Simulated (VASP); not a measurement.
Wanted: the native input for a VASP 6.6.1 run.

```yaml
Task: single point
Functional: PBE
Potentials_or_basis: VASP PAW PBE potentials, release 64 (La, Lu, N)
Cutoff: 600 eV
k_mesh: 3 × 3 × 4
Occupations: gaussian, width 0.15 eV
Spin: no spin polarisation
Dipole_correction: no
Further_INCAR_settings: ALGO = Normal; EDIFF = 1e-06; NBANDS = 47
```

The structure of LaLu2N3 lies in POSCAR:

```
LaLu2N3
1.0
    5.9347650042      0.0000000029      0.0000000000
   -2.9673825046      5.1396572577      0.0000000000
    0.0000000000      0.0000000000      3.0877545427
La Lu N
1 2 3
Direct
    0.0000000000      0.0000000000      0.0000000000
    0.6666666667      0.3333333333      0.0000000000
    0.3333333333      0.6666666667      0.0000000000
    0.5000000000      0.0000000000      0.5000000000
    0.0000000000      0.5000000000      0.5000000000
    0.5000000000      0.5000000000      0.5000000000
```

The cell was generated, and may not be a known phase.

The input as run:

INCAR

```
SYSTEM = LaLu2N3
  PREC = Accurate
  ENCUT = 600
  EDIFF = 1E-6
  ISMEAR = 0
  SIGMA = 0.15
  LREAL = .FALSE.
  LASPH = .TRUE.
  NELM = 200
  ALGO = Normal
  ISIF = 2
  LWAVE = .FALSE.
  LCHARG = .TRUE.
  GGA = PE
  LELF = .TRUE.
  LVHAR = .TRUE.
  NBANDS = 47
  GGA_COMPAT = .FALSE.
  LMAXMIX = 6
```

KPOINTS

```
Automatic mesh
0
G
  3 3 4
  0 0 0
```

Potentials or basis: VASP PAW PBE potentials, release 64 (La, Lu, N).

Launch:

```sh
$ cat potpaw_PBE.64/La/POTCAR potpaw_PBE.64/Lu/POTCAR potpaw_PBE.64/N/POTCAR > POTCAR
$ mpirun -np 1 vasp_std > vasp.out
```

It gave:

- Pressure: 0.4 GPa
- Band gap on the k mesh: zero (bands 38 and 39 overlap by 0.24 eV)

Caveat: the k points lie up to 0.51 Å⁻¹ apart; semilocal functionals underestimate gaps, and a narrow one can read as zero; spin-orbit coupling is left out, which moves the levels of the heavy elements.

Run time: 64 s on 1 thread of Intel Xeon 8481C, on a shared host, peak memory 0.28 GiB.
